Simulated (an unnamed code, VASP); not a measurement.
## Pd: VASP beside the unnamed code

The input INCAR:

```
SYSTEM = Pd
PREC     = Accurate       ! precision mode
ENCUT    = 500            ! plane-wave cutoff, eV
EDIFF    = 1E-6           ! SCF threshold, eV
ISMEAR   = 0              ! smearing method
SIGMA    = 0.1            ! smearing width, eV
LREAL    = .FALSE.        ! projectors in reciprocal space
LASPH    = .TRUE.         ! aspherical terms in the spheres
NELM     = 120            ! most SCF steps
ALGO     = Normal         ! electronic algorithm
ISIF     = 2              ! what is computed and relaxed
LWAVE    = .FALSE.        ! write WAVECAR
LCHARG   = .FALSE.        ! write CHGCAR
NBANDS   = 11             ! bands
GGA_COMPAT= .FALSE.
```

File KPOINTS:

```
Automatic mesh
0
G
  8 8 8
  0 0 0
```

Contents of POSCAR:

```
Pd
1.0
    0.0000000000      1.9400000000      1.9400000000
    1.9400000000      0.0000000000      1.9400000000
    1.9400000000      1.9400000000      0.0000000000
Pd
1
Direct
    0.0000000000      0.0000000000      0.0000000000
```

Input for the unnamed code:

```yaml
crystal:
  lattice:
    - [0.0, 1.94, 1.94]
    - [1.94, 0.0, 1.94]
    - [1.94, 1.94, 0.0]
  atoms:
    - { symbol: Pd, position: [0.0, 0.0, 0.0] }
basis:
  ecutwfc: 420
kpoints:
  mp_grid: { grid: [8, 8, 8] }
hamiltonian:
  xc: lda
  pseudopotentials: { kind: paw, paw: { folder: soft_1 } }
scf:
  occupations: { method: gaussian, width: 0.1 }
output:
  forces: true
  stress: true
  eigenvalues: true
```

Alike in both runs: task single point; functional LDA; k mesh 8 × 8 × 8; occupations gaussian, width 0.1 eV; no spin polarisation.

|  | VASP | unnamed code |
| --- | --- | --- |
| version | VASP 6.6.1 | unnamed code |
| potentials or method | VASP PAW LDA potentials, release 64 (Pd), cutoff 500 eV | scalar-relativistic, plane waves, PAW |
| valence electrons in the cell | 10 | 18 |

The unnamed code gave:

| Quantity | Value |
| --- | --- |
| gap on the k mesh at the Fermi level (eV) | none |
| pressure (GPa) | -5.8 |

Q: What did VASP give for the same quantities?

A: gap on the k mesh at the Fermi level (eV): none; pressure (GPa): -5.4.

LDA's correlation is that of Perdew and Zunger in VASP and of Perdew and Wang (1992) in the unnamed code. A gap of «none» marks a metal or a gap that the smearing closes. VASP's potentials hold 10 valence electrons a cell and the unnamed code's 18, so a difference there can come from the potentials and not from the codes.

Time and hardware:

|  | VASP | unnamed code |
| --- | --- | --- |
| wall time | not given | 0.34 s |
| run on | 1 core | 6 threads |
| processor | Intel Xeon 6975P-C (Granite Rapids) | Arm Neoverse V1 |
| launch command | `mpirun -np 1 vasp_std > vasp.out` | `dft run input.yaml --threads 6 --pin off --max-ram 17408MiB --backend cpu --events-out ev --progress --plain --runs-dir out` |

Each run was timed once on a host shared with other jobs, which can slow it. A time includes anything else that the run computed. The unnamed code was a development build. These times show the scale of the cost.
